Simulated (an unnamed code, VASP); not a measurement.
# Two plane-wave programs on BaS

```
Ba S
1.0
     0.00000    3.21470    3.21470
     3.21470    0.00000    3.21470
     3.21470    3.21470    0.00000
Ba S
1 1
Direct
  0.00000 0.00000 0.00000
  0.50000 0.50000 0.50000
```

Alike in both runs: task single point; functional PBE; k mesh 8 × 8 × 8; occupations gaussian, width 0.02 eV; no spin polarisation.

```csv
,VASP,unnamed code
version,VASP 6.6.1,unnamed code
potentials or method,"VASP PAW PBE potentials, release 64 (Ba_sv, S)","scalar-relativistic, plane waves, PAW"
plane-wave cutoff (eV),500,420
valence electrons in the cell,16,16
```

VASP gave:

- gap on the k mesh at the Fermi level (eV): 2.14
- least direct gap on the mesh (eV): 2.29
- pressure (GPa): 0.5

Question: What did the unnamed code give for the same quantities?

Answer: gap on the k mesh at the Fermi level (eV): 2.23; least direct gap on the mesh (eV): 2.35; pressure (GPa): 0.0.

Spin-orbit coupling is off throughout.

Cost of the runs:

- unnamed code: 0.99 s of wall time on 4 threads of an Intel Xeon Platinum 8488C (Sapphire Rapids), started by `dft run input.yaml --threads 4 --pin off --max-ram 12288MiB --backend cpu --events-out ev --progress --plain --runs-dir out`.

Each time is that of a single run on a shared host, so it is rough. A time includes anything else that the run computed. The unnamed code was a development build. These times show the scale of the cost.
